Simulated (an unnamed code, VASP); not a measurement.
GaBSb2 in VASP and in the unnamed code

```
CELL_PARAMETERS angstrom
4.10041 0.00000 0.00000
0.00000 4.10041 0.00000
0.00000 0.00000 5.97549
ATOMIC_POSITIONS crystal
B 0.00000 0.00000 0.00000
Sb 0.00000 0.50000 0.21476
Sb 0.50000 0.00000 0.78524
Ga 0.50000 0.50000 0.50000
```

Alike in both runs: task single point; functional PBE; k mesh 6 × 6 × 4; occupations fermi-dirac, width 0.02 eV; no spin polarisation.

|  | VASP | unnamed code |
| --- | --- | --- |
| version | VASP 6.6.1 | unnamed code |
| potentials or method | VASP PAW PBE potentials, release 64 (B, Sb, Ga_d) | plane waves, PAW |
| plane-wave cutoff (eV) | 520 | 420 |
| valence electrons in the cell | 26 | 46 |

|  | VASP | unnamed code | unnamed code less VASP |
| --- | --- | --- | --- |
| pressure (GPa) | -3.1 | -3.2 | -0.10 |
| rms of the force components (eV/Å) | 0.013 | 0.008 | -0.0049 |

VASP's potentials hold 26 valence electrons a cell and the unnamed code's 46, so a difference there can come from the potentials and not from the codes.

Neither program's run includes spin-orbit coupling.

How long it took:

- unnamed code: 3.4 s of wall time on 2 threads of an Arm Neoverse V2, started by `dft run input.yaml --threads 2 --pin off --max-ram 2764MiB --backend cpu --events-out ev --progress --plain --runs-dir out`.

Each time is that of a single run on a shared host, so it is rough. A run may also have computed things that aren't shown. The unnamed code was a development build. These times show the scale of the cost.
